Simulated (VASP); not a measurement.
# Ru2Br3 (P6_3/mmc) in VASP: single point with PBEsol

Aim: the single point of Ru2Br3 with PBEsol.

Program: VASP 6.6.1. These are calculated values, not measurements. Logs are shortened: lines on timing, memory, paths and dates and some standing lists are left out, and cuts for length are marked.

## 1. The cell of the first run

Symmetry: P6_3/mmc, No. 194, hexagonal system. The conventional cell has a = 3.514 Å, b = 3.514 Å, c = 19.958 Å, α = 90.00°, β = 90.00°, γ = 120.00°. Within 3.1 Å of Ru (site symmetry 3m) lie 6 Br at 2.38 to 2.91 Å. Br (site symmetry 3m) has 3 Ru at 2.38 Å within 3.1 Å. Br (site symmetry -6m2) has 6 Ru at 2.91 Å and 8 Br at 3.35 to 3.51 Å within 3.8 Å.

## 2. Single point, PBEsol

Contents of INCAR:

```
SYSTEM = Ru2Br3
PREC = Accurate ; ENCUT = 520
EDIFF = 1E-6 ; ISMEAR = -1
SIGMA = 0.1 ; LREAL = .FALSE.
LASPH = .TRUE. ; NELM = 60
ALGO = Normal ; ISIF = 2
LWAVE = .FALSE. ; LCHARG = .FALSE.
GGA = PS ; NBANDS = 60
```

Contents of KPOINTS:

```
Automatic mesh
0
G
  10 10 2
  0 0 0
```

Contents of POSCAR:

```
Ru2Br3
1.0
    1.7570991922      3.0433850749      0.0000000000
   -1.7570991922      3.0433850749      0.0000000000
    0.0000000000      0.0000000000     19.9577948869
Ru Br
4 6
Direct
    0.3333333333      0.3333333333      0.1451364671
    0.6666666667      0.6666666667      0.6451364671
    0.3333333333      0.3333333333      0.3548635329
    0.6666666667      0.6666666667      0.8548635329
    0.3333333333      0.3333333333      0.9176405528
    0.6666666667      0.6666666667      0.4176405528
    0.3333333333      0.3333333333      0.5823594472
    0.6666666667      0.6666666667      0.0823594472
    0.3333333333      0.3333333333      0.7500000000
    0.6666666667      0.6666666667      0.2500000000
```

Potentials or basis: VASP PAW PBE potentials, release 64 (Ru_pv, Br).

Launch:

```bash
> cat potpaw_PBE.64/Ru_pv/POTCAR potpaw_PBE.64/Br/POTCAR > POTCAR
> mpirun -np 1 vasp_std > vasp.out
```

OUTCAR:

```text
SYSTEM = Ru2Br3
   PREC = Accurate
   ENCUT = 520
   EDIFF = 1E-6
   ISMEAR = -1
   LREAL = .FALSE.
   LASPH = .TRUE.
   NELM = 60
   ISIF = 2
   GGA = PS

 ion  position               nearest neighbor table
   1  0.333  0.333  0.145-   8 2.38   8 2.38   8 2.38  10 2.91  10 2.91  10 2.91
   2  0.667  0.667  0.645-   7 2.38   7 2.38   7 2.38   9 2.91   9 2.91   9 2.91
   3  0.333  0.333  0.355-   6 2.38   6 2.38   6 2.38  10 2.91  10 2.91  10 2.91
   4  0.667  0.667  0.855-   5 2.38   5 2.38   5 2.38   9 2.91   9 2.91   9 2.91
   5  0.333  0.333  0.918-   4 2.38   4 2.38   4 2.38
   6  0.667  0.667  0.418-   3 2.38   3 2.38   3 2.38
   7  0.333  0.333  0.582-   2 2.38   2 2.38   2 2.38
   8  0.667  0.667  0.082-   1 2.38   1 2.38   1 2.38
   9  0.333  0.333  0.750-   2 2.91   4 2.91   2 2.91   4 2.91   2 2.91   4 2.91
  10  0.667  0.667  0.250-   1 2.91   3 2.91   1 2.91   3 2.91   1 2.91   3 2.91

  LATTYP: Found a hexagonal cell.
 ALAT       =     3.5141983845
 C/A-ratio  =     5.6791884531

  Lattice vectors:

 A1 = (   1.7570991922,  -3.0433850749,   0.0000000000)
 A2 = (   1.7570991922,   3.0433850749,   0.0000000000)
 A3 = (   0.0000000000,   0.0000000000,  19.9577948869)

Analysis of symmetry for initial positions (statically):
=====================================================================
 Subroutine PRICEL returns:
 Original cell was already a primitive cell.

 Routine SETGRP: Setting up the symmetry group for a
 hexagonal supercell.

 Subroutine GETGRP returns: Found 24 space group operations
 (whereof 12 operations were pure point group operations)
 out of a pool of 24 trial point group operations.

The static configuration has the point symmetry D_3d.
 The point group associated with its full space group is D_6h.

Analysis of symmetry for dynamics (positions and initial velocities):
=====================================================================
 Subroutine PRICEL returns:
 Original cell was already a primitive cell.

 Routine SETGRP: Setting up the symmetry group for a
 hexagonal supercell.

 Subroutine GETGRP returns: Found 24 space group operations
 (whereof 12 operations were pure point group operations)
 out of a pool of 24 trial point group operations.

The dynamic configuration has the point symmetry D_3d.
 The point group associated with its full space group is D_6h.

 Subroutine INISYM returns: Found 24 space group operations
 (whereof 12 operations are pure point group operations),
 and found     1 'primitive' translations

----------------------------------------------------------------------------------------

                                     Primitive cell

  volume of cell :     213.4498

  direct lattice vectors                    reciprocal lattice vectors
     1.757099192  3.043385075  0.000000000     0.284559917  0.164290745  0.000000000
    -1.757099192  3.043385075  0.000000000    -0.284559917  0.164290745  0.000000000
     0.000000000  0.000000000 19.957794887     0.000000000  0.000000000  0.050105736

  length of vectors
     3.514198384  3.514198384 19.957794887     0.328581489  0.328581489  0.050105736

  position of ions in fractional coordinates (direct lattice)
     0.333333333  0.333333333  0.145136467
     0.666666667  0.666666667  0.645136467
     0.333333333  0.333333333  0.354863533
     0.666666667  0.666666667  0.854863533
     0.333333333  0.333333333  0.917640553
     0.666666667  0.666666667  0.417640553
     0.333333333  0.333333333  0.582359447
     0.666666667  0.666666667  0.082359447
     0.333333333  0.333333333  0.750000000
     0.666666667  0.666666667  0.250000000

  ion indices of the primitive-cell ions
   primitive index   ion index
                 1           1
                 2           2
                 3           3
                 4           4
                 5           5
                 6           6
                 7           7
                 8           8
                 9           9
                10          10

----------------------------------------------------------------------------------------

 KPOINTS: Automatic mesh

Automatic generation of k-mesh.
 Grid dimensions read from file:
 generate k-points for:   10   10    2

 Generating k-lattice:

  Cartesian coordinates                     Fractional coordinates (reciprocal lattice)
     0.028455992  0.016429074  0.000000000     0.100000000 -0.000000000  0.000000000
    -0.028455992  0.016429074  0.000000000    -0.000000000  0.100000000  0.000000000
     0.000000000  0.000000000  0.025052868     0.000000000  0.000000000  0.500000000

  Length of vectors
     0.032858149  0.032858149  0.025052868

  Shift w.r.t. Gamma in fractional coordinates (k-lattice)
     0.000000000  0.000000000  0.000000000

 Subroutine IBZKPT returns following result:
 ===========================================

 Found     28 irreducible k-points:

 Following reciprocal coordinates:
            Coordinates               Weight
  0.000000  0.000000  0.000000      1.000000
  0.100000 -0.000000  0.000000      6.000000
  0.200000 -0.000000  0.000000      6.000000
  0.300000  0.000000  0.000000      6.000000
  0.400000 -0.000000  0.000000      6.000000
  0.500000  0.000000  0.000000      3.000000
[... 16 lines left out ...]
  0.400000  0.100000  0.500000     12.000000
  0.500000  0.100000  0.500000     12.000000
 [... further k-points ...]
   k-points           NKPTS =     28   k-points in BZ     NKDIM =     28   number of bands    NBANDS=     60
   number of dos      NEDOS =    301   number of ions     NIONS =     10
   total plane-waves  NPLWV = 117600
   dimension x,y,z NGX =    28 NGY =   28 NGZ =  150
   dimension x,y,z NGXF=    56 NGYF=   56 NGZF=  300
   ions per type =               4   6
   NGX,Y,Z   is equivalent  to a cutoff of  13.25, 13.25, 12.49 a.u.
   NGXF,Y,Z  is equivalent  to a cutoff of  26.49, 26.49, 24.99 a.u.
 SYSTEM =  Ru2Br3
   PREC   = accura    normal or accurate (medium, high low for compatibility)
   ISTART =      0    job   : 0-new  1-cont  2-samecut
   ICHARG =      2    charge: 1-file 2-atom 10-const
   ISPIN  =      1    spin polarized calculation?
   LNONCOLLINEAR =      F non collinear calculations
   LSORBIT =      F    spin-orbit coupling
   LASPH  =      T    aspherical Exc in radial PAW
   ENCUT  =  520.0 eV  38.22 Ry    6.18 a.u.   6.53  6.53 37.11*2*pi/ulx,y,z
   NELM   =     60;   NELMIN=  2; NELMDL= -5     # of ELM steps
   EDIFF  = 0.1E-05   stopping-criterion for ELM
   LREAL  =      F    real-space projection
   EDIFFG = 0.1E-04   stopping-criterion for IOM
   NSW    =      0    number of steps for IOM
   IBRION =     -1    ionic relax: 0-MD 1-quasi-New 2-CG
   NFREE  =      0    steps in history (QN), initial steepest desc. (CG)
   ISIF   =      2    stress and relaxation
   ISYM   =      2    0-nonsym 1-usesym 2-fastsym
   POTIM  = 0.5000    time-step for ionic-motion
   TEBEG  =    0.0;   TEEND  =   0.0 temperature during run
   PSTRESS=    0.0 pullay stress
   NELECT =      98.0000    total number of electrons
   NUPDOWN=      -1.0000    fix difference up-down
   EMIN   =  10.00;   EMAX   =-10.00  energy-range for DOS
   EFERMI =   0.00;   METHOD = LEGACY
   ISMEAR =    -1;   SIGMA  =   0.10  broadening in eV -4-tet -1-fermi 0-gaus
   EFERMI_NEDOS =   21; number of points for ismear=-14 and -15
   IALGO  =     38    algorithm
   IMIX   =      4    mixing-type and parameters
     AMIX     =   0.40;   BMIX     =  1.00
     AMIX_MAG =   1.60;   BMIX_MAG =  1.00
  volume/ion in A,a.u.               =      21.34       144.04
  Fermi-wavevector in a.u.,A,eV,Ry     =   1.262946  2.386623 21.701752  1.595034
  Thomas-Fermi vector in A             =   2.396329
   LORBIT       =      0    0 simple, 1 ext, 2 COOP (PROOUT), +10 PAW based schemes
   GGA     = PS    functional components
   LHFCALC =     F    Hartree Fock is set to
   AEXX    =    0.0000 exact exchange contribution
   IVDW    =     0    specifies the selected vdW correction
   LEPSILON=     F    determine dielectric tensor
   LRPA    =     F    only Hartree local field effects (RPA)
 non-spin polarized calculation
  energy-cutoff  :      520.00
  volume of cell :      213.45
 maximum number of plane-waves:      5846
 NGX is ok and might be reduce to    28

 number of electron      97.9999999 magnetization

 Free energy of the ion-electron system (eV)
  ---------------------------------------------------
  ext. energy  EPLUGINS =         0.00000000
  ---------------------------------------------------
  free energy    TOTEN  =       -46.52462979 eV

  energy without entropy =      -46.21923362  energy(sigma->0) =      -46.37193170

 E-fermi :   6.4420     XC(G=0): -10.5689

 val. band max:        6.4206652348   @ k =  -0.4000   0.2000   0.0000
 cond. band min:       6.4520298721   @ k =  -0.4000   0.3000   0.0000
 fundamental gap:      0.0313646373
 Fermi energy:         6.4420458080

 k-point     1 :       0.0000    0.0000    0.0000
  band No.  band energies     occupation
      1     -36.2378      2.00000
      2     -36.2378      2.00000
      3     -36.2358      2.00000
      4     -36.2358      2.00000
      5     -36.2033      2.00000
      6     -36.2033      2.00000
[... 52 lines left out ...]
     59       9.1646      0.00000
     60       9.7063      0.00000

 k-point     2 :       0.1000   -0.0000    0.0000
  band No.  band energies     occupation
      1     -36.2370      2.00000
      2     -36.2370      2.00000
      3     -36.2350      2.00000
      4     -36.2350      2.00000
      5     -36.2088      2.00000
      6     -36.2088      2.00000
[... 52 lines left out ...]
     59       9.6816      0.00000
     60      10.1641      0.00000

 k-point     3 :       0.2000   -0.0000    0.0000
  band No.  band energies     occupation
      1     -36.2355      2.00000
      2     -36.2355      2.00000
      3     -36.2339      2.00000
      4     -36.2339      2.00000
      5     -36.2226      2.00000
      6     -36.2226      2.00000
[... 1312 lines left out ...]
     59      10.9630      0.00000
     60      10.9630      0.00000

 k-point    24 :       0.5000    0.1000    0.5000
  band No.  band energies     occupation
      1     -36.2603      2.00000
      2     -36.2603      2.00000
      3     -36.2600      2.00000
      4     -36.2600      2.00000
      5     -36.2269      2.00000
      6     -36.2269      2.00000
[... 52 lines left out ...]
     59      10.8870      0.00000
     60      10.8870      0.00000

 [... further k-points ...]
[... 5 lines left out ...]
  --------------------------------------------------------------------------------------
  -------------------------------------------------------------------------------------
  Total        0.1372628      0.1372628      0.1222523      0.0000000     -0.0000000      0.0000000
  in kB        1.0303096      1.0303096      0.9176394      0.0000000     -0.0000000      0.0000000
  external PRESSURE =       0.9927529 kB  Pullay stress =       0.0000000 kB

 VOLUME and BASIS-vectors are now :
 -----------------------------------------------------------------------------
  energy-cutoff  :      520.00
  volume of cell :      213.45
      direct lattice vectors                 reciprocal lattice vectors
     1.757099192  3.043385075  0.000000000     0.284559917  0.164290745  0.000000000
    -1.757099192  3.043385075  0.000000000    -0.284559917  0.164290745  0.000000000
     0.000000000  0.000000000 19.957794887     0.000000000  0.000000000  0.050105736

 POSITION                                       TOTAL-FORCE (eV/Angst)
 -----------------------------------------------------------------------------------
      0.00000      2.02892      2.89660         0.000000      0.000000      0.025828
      0.00000      4.05785     12.87550        -0.000000      0.000000      0.025828
      0.00000      2.02892      7.08229        -0.000000     -0.000000     -0.025828
      0.00000      4.05785     17.06119         0.000000      0.000000     -0.025828
      0.00000      2.02892     18.31408        -0.000000      0.000000      0.029254
      0.00000      4.05785      8.33518        -0.000000     -0.000000      0.029254
      0.00000      2.02892     11.62261        -0.000000      0.000000     -0.029254
      0.00000      4.05785      1.64371         0.000000     -0.000000     -0.029254
      0.00000      2.02892     14.96835        -0.000000     -0.000000      0.000000
      0.00000      4.05785      4.98945         0.000000      0.000000      0.000000
 -----------------------------------------------------------------------------------
    total drift:                                0.000000     -0.000001     -0.000000

  FREE ENERGIE OF THE ION-ELECTRON SYSTEM (eV)
  ---------------------------------------------------
  free  energy   TOTEN  =       -46.5246297877 eV

  energy  without entropy=      -46.2192336216  energy(sigma->0) =      -46.37193170
```

It took 12 min on 1 thread of Intel Xeon (Emerald Rapids), shared host; peak memory 0.49 GiB.

What came out:

* Free energy: -46.5246 eV
* Pressure: 0.1 GPa
* Largest force: 0.029 eV/Å
* Band gap on the k mesh: zero (bands 49 and 50 overlap by 1.05 eV)

Forces on the atoms (eV/Å):
```
Ru   0.000  0.000  0.026
Ru   0.000  0.000  0.026
Ru   0.000  0.000 -0.026
Ru   0.000  0.000 -0.026
Br   0.000  0.000  0.029
Br   0.000  0.000  0.029
Br   0.000  0.000 -0.029
Br   0.000  0.000 -0.029
Br   0.000  0.000  0.000
Br   0.000  0.000  0.000
```

Caveat: the PAW data sets were made with another functional, which shifts forces and pressure a little; this functional lacks dispersion, which binds layers or chains, so the pressure and a relaxed spacing across them are unreliable.

The gap in the log of VASP goes by the Fermi energy; the results here count the filled bands.